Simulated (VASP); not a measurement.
# Cs2ThCl6 in VASP: single point with PBE

Aim: the single point of Cs2ThCl6 with PBE.

Everything below comes from runs of VASP 6.6.1. Logs are shortened: lines on timing, memory, paths and dates and some standing lists are left out, and cuts for length are marked.

### 1 The cell of the first run

The cell holds a disordered packing, 9 atoms: a = 7.315 Å, b = 6.792 Å, c = 6.729 Å, α = 95.05°, β = 92.97°, γ = 81.89°.

### 2 Single point, PBE

INCAR

```
PREC     = Accurate       # precision mode
ENCUT    = 400            # plane-wave cutoff, eV
EDIFF    = 1E-6           # SCF threshold, eV
ISMEAR   = -1             # smearing method
SIGMA    = 0.1            # smearing width, eV
LREAL    = F              # projectors in reciprocal space
LASPH    = T              # aspherical terms in the spheres
NELM     = 200            # most SCF steps
ALGO     = Normal         # electronic algorithm
ISIF     = 2              # what is computed and relaxed
LWAVE    = F              # write WAVECAR
LCHARG   = F              # write CHGCAR
GGA      = PE             # functional
NBANDS   = 46             # bands
GGA_COMPAT= F            
LMAXMIX  = 6              # l up to which the mixer works
```

KPOINTS

```
Automatic mesh
0
Gamma
  3 3 3
  0.5 0 0
```

POSCAR

```
Cs2ThCl6
1.0
    7.1342050000      0.6429300000      1.4832120000
    0.3626270000      6.7826550000      0.0442050000
   -1.6594970000     -0.5472150000      6.4980190000
Th Cl Cs
1 6 2
Direct
    0.0340690000      0.4134940000      0.9697830000
    0.5676270000      0.1753710000      0.0548820000
    0.8120960000      0.0649670000      0.7858060000
    0.1939620000      0.3054640000      0.5334530000
    0.5612150000      0.3687920000      0.7431830000
    0.4396390000      0.0525050000      0.3623650000
    0.0584450000      0.0568670000      0.2713490000
    0.2864910000      0.8580040000      0.7815180000
    0.7850160000      0.6567130000      0.4574730000
```

Potentials or basis: VASP PAW PBE potentials, release 64 (Th, Cl, Cs_sv).

On the command line:

```
> cat potpaw_PBE.64/Th/POTCAR potpaw_PBE.64/Cl/POTCAR potpaw_PBE.64/Cs_sv/POTCAR > POTCAR
> mpirun -np 1 vasp_std > vasp.out
```

OUTCAR:

```text
PREC = Accurate
   ENCUT = 400
   EDIFF = 1E-6
   ISMEAR = -1
   LREAL = F
   LASPH = T
   NELM = 200
   ISIF = 2
   GGA = PE

 ion  position               nearest neighbor table
   1  0.034  0.413  0.970-   3 3.18   4 3.20
   2  0.568  0.175  0.055-   6 2.57   5 2.57   3 2.60
   3  0.812  0.065  0.786-   5 2.59   2 2.60   1 3.18
   4  0.194  0.305  0.533-   6 2.55   7 2.59   1 3.20
   5  0.561  0.369  0.743-   2 2.57   3 2.59
   6  0.440  0.053  0.362-   4 2.55   2 2.57
   7  0.058  0.057  0.271-   4 2.59
   8  0.286  0.858  0.782-
   9  0.785  0.657  0.457-

  LATTYP: Found a triclinic cell.
 ALAT       =     7.3150637594
 B/A-ratio  =     1.4575182241
 C/A-ratio  =     1.5815496525
 COS(alpha) =     0.0064299201
 COS(beta)  =     0.5192511611
 COS(gamma) =     0.7760222524

  Lattice vectors:

 A1 = (   7.1342050000,   0.6429300000,   1.4832120000)
 A2 = (   7.4968320000,   7.4255850000,   1.5274170000)
 A3 = (   5.1120810000,  -6.6869400000,   7.9370260000)

Analysis of symmetry for initial positions (statically):
=====================================================================
 Subroutine PRICEL returns:
 Original cell was already a primitive cell.

 Routine SETGRP: Setting up the symmetry group for a
 triclinic supercell.

 Subroutine GETGRP returns: Found  1 space group operations
 (whereof  1 operations were pure point group operations)
 out of a pool of  2 trial point group operations.

The static configuration has the point symmetry C_1 .

Analysis of symmetry for dynamics (positions and initial velocities):
=====================================================================
 Subroutine PRICEL returns:
 Original cell was already a primitive cell.

 Routine SETGRP: Setting up the symmetry group for a
 triclinic supercell.

 Subroutine GETGRP returns: Found  1 space group operations
 (whereof  1 operations were pure point group operations)
 out of a pool of  2 trial point group operations.

The dynamic configuration has the point symmetry C_1 .

 Subroutine INISYM returns: Found  1 space group operations
 (whereof  1 operations are pure point group operations),
 and found     1 'primitive' translations

----------------------------------------------------------------------------------------

                                     Primitive cell

  volume of cell :     329.4425

  direct lattice vectors                    reciprocal lattice vectors
     7.134205000  0.642930000  1.483212000     0.133856463 -0.007375233  0.033563854
     0.362627000  6.782655000  0.044205000    -0.015145001  0.148188477  0.008611528
    -1.659497000 -0.547215000  6.498019000    -0.030450515  0.000675338  0.146173321

  length of vectors
     7.315063759  6.792485648  6.728865096     0.138197247  0.149209095  0.149312858

  position of ions in fractional coordinates (direct lattice)
     0.034069000  0.413494000  0.969783000
     0.567627000  0.175371000  0.054882000
     0.812096000  0.064967000  0.785806000
     0.193962000  0.305464000  0.533453000
     0.561215000  0.368792000  0.743183000
     0.439639000  0.052505000  0.362365000
     0.058445000  0.056867000  0.271349000
     0.286491000  0.858004000  0.781518000
     0.785016000  0.656713000  0.457473000

  ion indices of the primitive-cell ions
   primitive index   ion index
                 1           1
                 2           2
                 3           3
                 4           4
                 5           5
                 6           6
                 7           7
                 8           8
                 9           9

----------------------------------------------------------------------------------------

 KPOINTS: Automatic mesh

Automatic generation of k-mesh.
 Grid dimensions read from file:
 generate k-points for:    3    3    3

 Generating k-lattice:

  Cartesian coordinates                     Fractional coordinates (reciprocal lattice)
     0.044618821 -0.002458411  0.011187951     0.333333333 -0.000000000  0.000000000
    -0.005048334  0.049396159  0.002870509    -0.000000000  0.333333333  0.000000000
    -0.010150172  0.000225113  0.048724440     0.000000000  0.000000000  0.333333333

  Length of vectors
     0.046065749  0.049736365  0.049770953

  Shift w.r.t. Gamma in fractional coordinates (k-lattice)
     0.500000000  0.000000000  0.000000000

 Subroutine IBZKPT returns following result:
 ===========================================

 Found     14 irreducible k-points:

 Following reciprocal coordinates:
            Coordinates               Weight
  0.166667  0.000000  0.000000      2.000000
  0.500000  0.000000  0.000000      1.000000
  0.166667  0.333333  0.000000      2.000000
  0.500000  0.333333  0.000000      2.000000
 -0.166667  0.333333  0.000000      2.000000
  0.166667 -0.000000  0.333333      2.000000
  0.500000  0.000000  0.333333      2.000000
 -0.166667  0.000000  0.333333      2.000000
  0.166667  0.333333  0.333333      2.000000
  0.500000  0.333333  0.333333      2.000000
 -0.166667  0.333333  0.333333      2.000000
  0.166667 -0.333333  0.333333      2.000000
  0.500000 -0.333333  0.333333      2.000000
 -0.166667 -0.333333  0.333333      2.000000
   k-points           NKPTS =     14   k-points in BZ     NKDIM =     14   number of bands    NBANDS=     46
   number of dos      NEDOS =    301   number of ions     NIONS =      9
   total plane-waves  NPLWV = 110592
   dimension x,y,z NGX =    48 NGY =   48 NGZ =   48
   dimension x,y,z NGXF=    96 NGYF=   96 NGZF=   96
   ions per type =               1   6   2
   NGX,Y,Z   is equivalent  to a cutoff of  10.91, 11.75, 11.86 a.u.
   NGXF,Y,Z  is equivalent  to a cutoff of  21.82, 23.50, 23.72 a.u.
 SYSTEM =  unknown system
   PREC   = accura    normal or accurate (medium, high low for compatibility)
   ISTART =      0    job   : 0-new  1-cont  2-samecut
   ICHARG =      2    charge: 1-file 2-atom 10-const
   ISPIN  =      1    spin polarized calculation?
   LNONCOLLINEAR =      F non collinear calculations
   LSORBIT =      F    spin-orbit coupling
   LASPH  =      T    aspherical Exc in radial PAW
   ENCUT  =  400.0 eV  29.40 Ry    5.42 a.u.  11.93 11.08 10.97*2*pi/ulx,y,z
   NELM   =    200;   NELMIN=  2; NELMDL= -5     # of ELM steps
   EDIFF  = 0.1E-05   stopping-criterion for ELM
   LREAL  =      F    real-space projection
   EDIFFG = 0.1E-04   stopping-criterion for IOM
   NSW    =      0    number of steps for IOM
   IBRION =     -1    ionic relax: 0-MD 1-quasi-New 2-CG
   NFREE  =      0    steps in history (QN), initial steepest desc. (CG)
   ISIF   =      2    stress and relaxation
   ISYM   =      2    0-nonsym 1-usesym 2-fastsym
   POTIM  = 0.5000    time-step for ionic-motion
   TEBEG  =    0.0;   TEEND  =   0.0 temperature during run
   PSTRESS=    0.0 pullay stress
   NELECT =      72.0000    total number of electrons
   NUPDOWN=      -1.0000    fix difference up-down
   EMIN   =  10.00;   EMAX   =-10.00  energy-range for DOS
   EFERMI =   0.00;   METHOD = LEGACY
   ISMEAR =    -1;   SIGMA  =   0.10  broadening in eV -4-tet -1-fermi 0-gaus
   EFERMI_NEDOS =   21; number of points for ismear=-14 and -15
   IALGO  =     38    algorithm
   IMIX   =      4    mixing-type and parameters
     AMIX     =   0.40;   BMIX     =  1.00
     AMIX_MAG =   1.60;   BMIX_MAG =  1.00
  volume/ion in A,a.u.               =      36.60       247.02
  Fermi-wavevector in a.u.,A,eV,Ry     =   0.986111  1.863479 13.230506  0.972415
  Thomas-Fermi vector in A             =   2.117468
   LORBIT       =      0    0 simple, 1 ext, 2 COOP (PROOUT), +10 PAW based schemes
   GGA     = PE    functional components
   LHFCALC =     F    Hartree Fock is set to
   AEXX    =    0.0000 exact exchange contribution
   IVDW    =     0    specifies the selected vdW correction
   LEPSILON=     F    determine dielectric tensor
   LRPA    =     F    only Hartree local field effects (RPA)
 non-spin polarized calculation
  energy-cutoff  :      400.00
  volume of cell :      329.44
 maximum number of plane-waves:      6009
   NGX = 23   NGY = 23   NGZ = 21

 number of electron      71.9999995 magnetization

 Free energy of the ion-electron system (eV)
  ---------------------------------------------------
  ext. energy  EPLUGINS =         0.00000000
  ---------------------------------------------------
  free energy    TOTEN  =       -23.79760465 eV

  energy without entropy =      -23.37270819  energy(sigma->0) =      -23.58515642

 E-fermi :   2.0977     XC(G=0):  -7.7308

 val. band max:        2.0943476450   @ k =  -0.1667   0.3333   0.0000
 cond. band min:       2.0984964468   @ k =   0.1667  -0.0000   0.3333
 fundamental gap:      0.0041488018
 Fermi energy:         2.0977394415

 k-point     1 :       0.1667    0.0000    0.0000
  band No.  band energies     occupation
      1     -39.6143      2.00000
      2     -20.1018      2.00000
      3     -19.9449      2.00000
      4     -17.5088      2.00000
      5     -17.4454      2.00000
      6     -17.4259      2.00000
[... 38 lines left out ...]
     45       2.9912      0.00026
     46       3.0470      0.00015

 k-point     2 :       0.5000    0.0000    0.0000
  band No.  band energies     occupation
      1     -39.6143      2.00000
      2     -20.1004      2.00000
      3     -19.9462      2.00000
      4     -17.5100      2.00000
      5     -17.4452      2.00000
      6     -17.4259      2.00000
[... 38 lines left out ...]
     45       2.9856      0.00028
     46       3.0162      0.00021

 k-point     3 :       0.1667    0.3333    0.0000
  band No.  band energies     occupation
      1     -39.6143      2.00000
      2     -20.1016      2.00000
      3     -19.9452      2.00000
      4     -17.5088      2.00000
      5     -17.4443      2.00000
      6     -17.4266      2.00000
[... 528 lines left out ...]
     45       2.9160      0.00056
     46       2.9655      0.00034

 k-point    14 :      -0.1667   -0.3333    0.3333
  band No.  band energies     occupation
      1     -39.6143      2.00000
      2     -20.1022      2.00000
      3     -19.9450      2.00000
      4     -17.5091      2.00000
      5     -17.4449      2.00000
      6     -17.4293      2.00000
[... 38 lines left out ...]
     45       2.9147      0.00057
     46       3.0337      0.00017

------------------------ aborting loop because EDIFF is reached ----------------------------------------

  FORCE on cell =-STRESS in cart. coord.  units (eV):
  Direction    XX          YY          ZZ          XY          YZ          ZX
  --------------------------------------------------------------------------------------
  -------------------------------------------------------------------------------------
  Total        7.0260738     -1.8427198      2.2059636     -5.5170348      1.5059154     -0.3468530
  in kB       34.1698945     -8.9616966     10.7282595    -26.8309870      7.3237161     -1.6868498
  external PRESSURE =      11.9788191 kB  Pullay stress =       0.0000000 kB

 VOLUME and BASIS-vectors are now :
 -----------------------------------------------------------------------------
  energy-cutoff  :      400.00
  volume of cell :      329.44
      direct lattice vectors                 reciprocal lattice vectors
     7.134205000  0.642930000  1.483212000     0.133856463 -0.007375233  0.033563854
     0.362627000  6.782655000  0.044205000    -0.015145001  0.148188477  0.008611528
    -1.659497000 -0.547215000  6.498019000    -0.030450515  0.000675338  0.146173321

 POSITION                                       TOTAL-FORCE (eV/Angst)
 -----------------------------------------------------------------------------------
     -1.21635      2.29581      6.37048        -0.029595     -3.464296     -1.403718
      4.02209      1.52439      1.20629        -1.849993      0.093749      1.238017
      4.51318      0.53276      6.31356         3.715695     -1.163329      0.376908
      0.60927      1.90465      3.76758        -2.551056      2.793187      3.210172
      2.90425      2.45553      5.67792        -0.286363      3.190895     -0.326136
      2.55417      0.44049      3.00905         2.109517     -1.430040      0.142660
     -0.01272      0.27480      1.85243        -1.126179     -0.430851     -2.983613
      1.05809      5.57608      5.54117         0.380304      0.139026     -0.043342
      5.07943      4.70863      4.16604        -0.362329      0.271659     -0.210947
 -----------------------------------------------------------------------------------
    total drift:                               -0.000612     -0.000177      0.000053

  FREE ENERGIE OF THE ION-ELECTRON SYSTEM (eV)
  ---------------------------------------------------
  free  energy   TOTEN  =       -23.7976046496 eV

  energy  without entropy=      -23.3727081869  energy(sigma->0) =      -23.58515642
```

Run time: 4.1 min. Hardware: 1 thread of AMD EPYC 7R43 (Zen 3), shared host; peak memory 0.36 GiB.

What came out:

- Free energy: -23.7976 eV
- Pressure: 1.2 GPa
- Largest force: 4.961 eV/Å
- Band gap on the k mesh: zero (bands 36 and 37 overlap by 0.01 eV)

Forces on the atoms (eV/Å):
```
Th  -0.030 -3.464 -1.404
Cl  -1.850  0.094  1.238
Cl   3.716 -1.163  0.377
Cl  -2.551  2.793  3.210
Cl  -0.286  3.191 -0.326
Cl   2.110 -1.430  0.143
Cl  -1.126 -0.431 -2.984
Cs   0.380  0.139 -0.043
Cs  -0.362  0.272 -0.211
```

Levels at points of the mesh, in eV from the Fermi level:
| k point | band 32 | band 33 | band 34 | band 35 | band 36 | band 37 | band 38 | band 39 | band 40 | band 41 |
| --- | --- | --- | --- | --- | --- | --- | --- | --- | --- | --- |
| (0.50, 0.00, 0.00) | -1.37 | -1.15 | -1.05 | -0.96 | -0.05 | 0.14 | 0.29 | 0.31 | 0.33 | 0.37 |

Caveat: spin-orbit coupling is left out, which moves the levels of the heavy elements.
